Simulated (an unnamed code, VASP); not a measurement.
## Zn2SiN3: VASP beside the unnamed code

INCAR

```
SYSTEM = Zn2SiN3
  PREC = Accurate
  ENCUT = 520
  EDIFF = 1E-6
  ISMEAR = 0
  SIGMA = 0.1
  LREAL = .FALSE.
  LASPH = .TRUE.
  NELM = 150
  ALGO = Normal
  ISIF = 2
  LWAVE = .FALSE.
  LCHARG = .FALSE.
  ISPIN = 2
  MAGMOM = 0 0 0 1 1 1
  LORBIT = 11
  GGA = PE
  NBANDS = 34
```

Contents of KPOINTS:

```
regular mesh
0
G
  6 6 2
  0 0 0
```

Contents of POSCAR:

```
Zn2SiN3
1.0
    3.5980417800      0.0000000000      0.0000000000
   -1.7990208900      3.1159955900      0.0000000000
    0.0000000000      0.0000000000      8.2502923700
Zn Si N
2 1 3
Direct
    0.0000000000      0.0000000000      0.7159015700
    0.0000000000      0.0000000000      0.2840984300
    0.0000000000      0.0000000000      0.5000000000
    0.3333333300      0.6666666700      0.5000000000
    0.6666666700      0.3333333300      0.5000000000
    0.0000000000      0.0000000000      0.0000000000
```

Input for the unnamed code:

```yaml
crystal:
  lattice:
    - [3.59804178, 0.0, 0.0]
    - [-1.79902089, 3.11599559, 0.0]
    - [0.0, 0.0, 8.25029237]
  atoms:
    - { symbol: Zn, position: [0.0, 0.0, 0.71590157] }
    - { symbol: Zn, position: [0.0, 0.0, 0.28409843] }
    - { symbol: Si, position: [0.0, 0.0, 0.5] }
    - { symbol: "N", position: [0.33333333, 0.66666667, 0.5], spin: 1.0 }
    - { symbol: "N", position: [0.66666667, 0.33333333, 0.5], spin: 1.0 }
    - { symbol: "N", position: [0.0, 0.0, 0.0], spin: 1.0 }
basis:
  ecutwfc: 420
kpoints:
  mp_grid: { grid: [6, 6, 2] }
hamiltonian:
  xc: pbe
scf:
  occupations: { method: gaussian, width: 0.1 }
  lower_state_search: "off"
output:
  forces: true
  stress: true
  eigenvalues: true
  populations: true
magnetization:
  spin_polarized: true
```

Alike in both runs: task single point; functional PBE; k mesh 6 × 6 × 2; occupations gaussian, width 0.1 eV; collinear spin.

```csv
,VASP,unnamed code
version,VASP 6.6.1,unnamed code
potentials or method,"VASP PAW PBE potentials, release 64 (Zn, Si, N)","scalar-relativistic, plane waves, PAW"
plane-wave cutoff (eV),520,420
valence electrons in the cell,43,43
```

The unnamed code gave:

```
gap on the k mesh at the Fermi level (eV)                     : none
pressure (GPa)                                                : 25.1
traceless stress, the component that is largest in VASP (GPa) : 42.24
rms of the force components (eV/Å)                            : 5.041
net moment per atom (μB)                                      : 0.45
size of the moment on the site where the two differ most (μB) : 1.45
```

Problem. What did VASP give for the same quantities?

Solution. gap on the k mesh at the Fermi level (eV): none; pressure (GPa): 25.8; traceless stress, the component that is largest in VASP (GPa): 43.36; rms of the force components (eV/Å): 5.122; net moment per atom (μB): 0.46; size of the moment on the site where the two differ most (μB): 1.16.

Site moments also hang on the region over which each program counts them. Atom by atom the forces differ by 0.081 eV/Å (rms over components). A gap of «none» marks a metal or a gap that the smearing closes.

The k mesh is coarse, so the values compare programs but aren't converged.

Run times:

|  | VASP | unnamed code |
| --- | --- | --- |
| wall time | not given | 10 s |
| run on | 1 core | 1 thread |
| processor | Intel Xeon 8259CL | Arm Neoverse V1 |
| launch command | `mpirun -np 1 vasp_std > vasp.out` | `dft run input.yaml --threads 1 --pin off --max-ram 2560MiB --backend cpu --events-out ev --progress --plain --runs-dir out` |

Each run was timed once on a host shared with other jobs, which can slow it. A time includes anything else that the run computed. The unnamed code was a development build. These times show the scale of the cost.
